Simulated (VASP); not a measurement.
Cs: single point with PBEsol

The system is Cs.

```
CELL_PARAMETERS angstrom
-2.32699 2.32699 2.32699
2.32699 -2.32699 2.32699
2.32699 2.32699 -2.32699
ATOMIC_POSITIONS crystal
Cs 0.00000 0.00000 0.00000
```

```json
{"Program": "VASP 6.6.1", "Task": "single point", "Functional": "PBEsol", "Potentials or basis": "VASP PAW PBE potentials, release 64 (Cs_sv)", "Cutoff": "500 eV", "k mesh": "12 × 12 × 12", "Occupations": "gaussian, width 0.1 eV", "Spin": "no spin polarisation"}
```

```yaml
Pressure: 4.0 GPa
Band_gap_on_the_k_mesh: zero (an odd number of electrons rules out a gap without spin polarisation)
```

Levels at points of the mesh, in eV from the Fermi level:
```tsv
k point	band 3	band 4	band 5	band 6	band 7	band 8
(0.00, 0.00, 0.00)	-9.86	-9.86	-2.11	2.97	2.97	2.97
(0.50, 0.00, 0.00)	-10.31	-9.90	-0.58	1.25	3.22	5.01
(0.50, 0.50, 0.50)	-10.85	-10.85	-0.60	-0.60	6.49	6.49
```

It took 33 s on 1 thread of Intel Xeon 8481C (shared host), peak memory 0.18 GiB.

Caveat: the cell stands under pressure; the PAW data sets were made with another functional, which shifts forces and pressure a little; spin-orbit coupling is left out, which moves the levels of the heavy elements.
